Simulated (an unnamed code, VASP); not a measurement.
One calculation of ZnCu4, two programs

File INCAR:

```
SYSTEM = ZnCu4
PREC = Accurate ; ENCUT = 520
EDIFF = 1E-6 ; ISMEAR = -1
SIGMA = 0.08 ; LREAL = .False.
LASPH = .True. ; NELM = 80
ALGO = Normal ; ISIF = 2
LWAVE = .False. ; LCHARG = .False.
LDIPOL = .True. ; IDIPOL = 3
DIPOL = 0.5 0.5 0.500 ; GGA = PE
NBANDS = 36
```

The input KPOINTS:

```
Automatic mesh
0
Gamma
  15 15 1
  0 0 0
```

The input POSCAR:

```
ZnCu4
1.0
    2.5589948731      0.0000000000      0.0000000000
   -1.2794974366      2.2161545683      0.0000000000
    0.0000000000      0.0000000000     24.4423000000
Cu Zn
4 1
Direct
    0.0000000000      0.0000000000      0.3284312764
    0.3333333333      0.6666666667      0.4138366519
    0.3333333333      0.6666666667      0.5861633472
    0.0000000000      0.0000000000      0.6715687292
    0.0000000000      0.0000000000      0.4999999951
```

Input for the unnamed code:

```yaml
crystal:
  lattice:
    - [2.5589948731, 0.0, 0.0]
    - [-1.2794974366, 2.2161545683, 0.0]
    - [0.0, 0.0, 24.4423]
  atoms:
    - { symbol: Cu, position: [0.0, 0.0, 0.3284312764] }
    - { symbol: Cu, position: [0.3333333333, 0.6666666667, 0.4138366519] }
    - { symbol: Zn, position: [0.0, 0.0, 0.4999999951] }
    - { symbol: Cu, position: [0.3333333333, 0.6666666667, 0.5861633472] }
    - { symbol: Cu, position: [0.0, 0.0, 0.6715687292] }
kpoints:
  mp_grid: { grid: [15, 15, 1] }
scf:
  occupations: { method: fermi_dirac, width: 0.08 }
hamiltonian:
  xc: pbe
  pseudopotentials: { kind: all_electron, lapw: { basis_error: 0.001 } }
output:
  forces: true
  stress: true
  eigenvalues: true
efield:
  axis: 3
  amplitude: 0
  dipole_correction: true
```

Alike in both runs: task single point; functional PBE; k mesh 15 × 15 × 1; occupations fermi-dirac, width 0.08 eV; no spin polarisation.

```csv
,VASP,unnamed code
version,VASP 6.6.1,unnamed code
potentials or method,"VASP PAW PBE potentials, release 64 (Cu, Zn), cutoff 520 eV","all-electron LAPW, scalar-relativistic"
```

```csv
,VASP,unnamed code,unnamed code less VASP
rms of the force components (eV/Å),0.107,0.102,-0.0048
```

The unnamed code ran all-electron here, and VASP with PAW potentials.

Time and hardware:

|  | unnamed code | VASP |
| --- | --- | --- |
| wall time | 22 s | not given |
| run on | 2 threads | 1 core |
| processor | AMD EPYC 9R45 (Zen 5) | Intel Xeon 6975P-C (Granite Rapids) |
| launch command | `dft run input.yaml --threads 2 --pin off --max-ram 4096MiB --backend cpu --events-out ev --progress --plain --runs-dir out` | `mpirun -np 1 vasp_std > vasp.out` |

Each run was timed once on a shared host, so it is rough. A run may also have computed things that aren't shown. The unnamed code was a development build.
